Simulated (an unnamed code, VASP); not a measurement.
# One calculation of AlN, two programs

```
Al N
1.0
     3.08862    0.00000   -0.46329
    -1.54431    2.67482    0.23165
    -0.74154    0.00000    4.74584
Al N
2 2
Direct
  0.33333 0.66667 0.00152
  0.66667 0.33333 0.50152
  0.33333 0.66667 0.38348
  0.66667 0.33333 0.88348
```

Change from the starting cell: engineering shear strain xz -0.3000, normal strain along z -0.0400.

Alike in both runs: task relaxation of the atoms; functional LDA; k mesh 9 × 9 × 6; occupations gaussian, width 0.05 eV; no spin polarisation.

|  | VASP | unnamed code |
| --- | --- | --- |
| version | VASP 6.6.1 | unnamed code |
| potentials or method | VASP PAW LDA potentials, release 64 (Al, N) | scalar-relativistic, plane waves, PAW |
| plane-wave cutoff (eV) | 520 | 520 |
| valence electrons in the cell | 16 | 16 |

|  | VASP | unnamed code | unnamed code less VASP |
| --- | --- | --- | --- |
| gap on the k mesh at the Fermi level, each at its own relaxed structure (eV) | 2.61 | 2.61 | +0.002 |

The unnamed code warns that its potentials were made for another functional, while VASP's fit it. LDA's correlation is that of Perdew and Zunger in VASP and of Perdew and Wang (1992) in the unnamed code. The unnamed code's warnings: stress scf threshold loose.

Time and hardware:

- unnamed code: 33 s of wall time on 1 thread of an Intel Xeon Platinum 8259CL (Skylake/Cascade Lake), started by `dft run input.yaml --threads 1 --pin off --max-ram 2048MiB --backend cpu --events-out ev --progress --plain --runs-dir out`.

Each time is that of a single run on a shared host, so it is rough. The unnamed code's time covers its whole relaxation, of 5 steps. The unnamed code was a development build.
